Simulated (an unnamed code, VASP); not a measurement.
## Sn3Mo2: VASP beside the unnamed code

Contents of INCAR:

```
SYSTEM = Sn3Mo2
  PREC = Accurate
  ENCUT = 600
  EDIFF = 1E-7
  ISMEAR = 0
  SIGMA = 0.1
  LREAL = .False.
  LASPH = .True.
  NELM = 100
  ALGO = Fast
  ISIF = 3
  LWAVE = .False.
  LCHARG = .False.
  GGA = PE
  IBRION = 2
  NSW = 100
  EDIFFG = -0.01
```

KPOINTS

```
regular mesh
0
Gamma
  12 12 4
  0 0 0
```

POSCAR

```
Sn3Mo2
1.0
    4.6849715662      0.0000000000      0.0000000000
   -2.3424857831      4.0573043923      0.0000000000
    0.0000000000      0.0000000000      8.9405830410
Sn Mo
3 2
Direct
    0.0000000000      0.0000000000      0.6843765781
    0.0000000000      0.0000000000      0.3156234219
    0.0000000000      0.0000000000      0.0000000000
    0.3333333333      0.6666666667      0.0000000000
    0.6666666667      0.3333333333      0.0000000000
```

Input for the unnamed code:

```yaml
crystal:
  lattice:
    - [4.6849715662, 0.0, 0.0]
    - [-2.3424857831, 4.0573043923, 0.0]
    - [0.0, 0.0, 8.940583041]
  atoms:
    - { symbol: Sn, position: [0.0, 0.0, 0.6843765781] }
    - { symbol: Sn, position: [0.0, 0.0, 0.3156234219] }
    - { symbol: Sn, position: [0.0, 0.0, 0.0] }
    - { symbol: Mo, position: [0.3333333333, 0.6666666667, 0.0] }
    - { symbol: Mo, position: [0.6666666667, 0.3333333333, 0.0] }
basis:
  ecutwfc: 420
kpoints:
  mp_grid: { grid: [12, 12, 4] }
hamiltonian:
  xc: pbe
scf:
  occupations: { method: gaussian, width: 0.1 }
output:
  forces: true
  stress: true
  eigenvalues: true
  write_density: true
  write_potential: true
  elf: true
  volumetric_format: npy
relax:
  adjacent_minimum: "off"
  f_tol: 0.01
  max_steps: 80
  cell: { stress_tol: 0.05 }
```

Alike in both runs: task relaxation of cell and atoms; functional PBE; k mesh 12 × 12 × 4; occupations gaussian, width 0.1 eV; no spin polarisation.

|  | VASP | unnamed code |
| --- | --- | --- |
| version | VASP 6.6.1 | unnamed code |
| potentials or method | VASP PAW PBE potentials, release 64 (Sn_d, Mo_sv) | scalar-relativistic, plane waves, PAW |
| plane-wave cutoff (eV) | 600 | 420 |
| valence electrons in the cell | 70 | 70 |

VASP gave:

| Quantity | Value |
| --- | --- |
| gap on the k mesh at the Fermi level, each at its own relaxed structure (eV) | none |
| relaxed volume (Å³/atom) | 33.78 |
| relaxed length of the cell vector where the two differ most in proportion (Å) | 8.867 |

Question: What did the unnamed code give for the same quantities?

Answer: gap on the k mesh at the Fermi level, each at its own relaxed structure (eV): none; relaxed volume (Å³/atom): 33.78; relaxed length of the cell vector where the two differ most in proportion (Å): 8.874.

A gap of «none» marks a metal or a gap that the smearing closes.

How long it took:

|  | VASP | unnamed code |
| --- | --- | --- |
| wall time | not given | 94 s |
| run on | 1 core | 1 thread |
| processor | Intel Xeon Platinum 8488C (Sapphire Rapids) | Intel Xeon Platinum 8259CL (Skylake/Cascade Lake) |
| launch command | `mpirun -np 1 vasp_std > vasp.out` | `dft run input.yaml --threads 1 --pin off --max-ram 2560MiB --backend cpu --events-out ev --progress --plain --runs-dir out` |

Each run was timed once on a host shared with other jobs, which can slow it. The unnamed code's time covers its whole relaxation, of 4 steps. The unnamed code was a development build.
